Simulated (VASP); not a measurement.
A run of VASP 6.6.1 is set up as follows.

Contents of POSCAR:

```
AlGa3N4
1.0
    3.1598455348      0.0000000000      0.0000000000
    0.0000000000      3.1598455348      0.0000000000
    0.0000000000      0.0000000000      8.9185800620
Al N Ga
1 4 3
Direct
    0.0000000000      0.0000000000      0.0000000000
    0.0000000000      0.5000000000      0.1176249734
    0.5000000000      0.0000000000      0.3730883803
    0.0000000000      0.5000000000      0.6269116197
    0.5000000000      0.0000000000      0.8823750266
    0.5000000000      0.5000000000      0.2459069663
    0.0000000000      0.0000000000      0.5000000000
    0.5000000000      0.5000000000      0.7540930337
```

INCAR.step1

```
PREC = Accurate ; ENCUT = 660
ISMEAR = -1 ; SIGMA = 0.02
LREAL = False ; LASPH = True
NELM = 120 ; NBANDS = 41
GGA = PE ; ALGO = Normal
EDIFF = 1E-5 ; LWAVE = True
LCHARG = False ; GGA_COMPAT = False
```

Contents of INCAR.step2:

```
PREC = Accurate ; ENCUT = 660
EDIFF = 1E-6 ; ISMEAR = -1
SIGMA = 0.02 ; LREAL = False
LASPH = True ; NELM = 120
ALGO = Normal ; ISIF = 2
LWAVE = False ; LCHARG = False
METAGGA = R2SCAN ; LMIXTAU = True
NBANDS = 41 ; ISTART = 1
GGA_COMPAT = False
```

KPOINTS

```
Automatic mesh
0
Gamma
  8 8 4
```

Potentials or basis: VASP PAW PBE potentials, release 64 (Al, N, Ga_d).

Command:

```console
$ cat potpaw_PBE.64/Al/POTCAR potpaw_PBE.64/N/POTCAR potpaw_PBE.64/Ga_d/POTCAR > POTCAR
$ cp INCAR.step1 INCAR
$ mpirun -np 1 vasp_std > vasp.out
$ cp INCAR.step2 INCAR
$ mpirun -np 1 vasp_std > vasp.out
```

(1) Estimate the largest force.

(2) Estimate the pressure.

(3) Predict the band gap on the k mesh.

## Answers

(1) 0.090 eV/Å.

(2) 0.7 GPa.

(3) 2.71 eV.

Caveat: the PAW data sets were made with another functional, which shifts forces and pressure a little.

Time and hardware: the r2SCAN single point behind this (8 atoms in its input) needed 9.8 min of wall time on one MPI rank of virtual AMD Turin. The host was shared, so the time is rough.
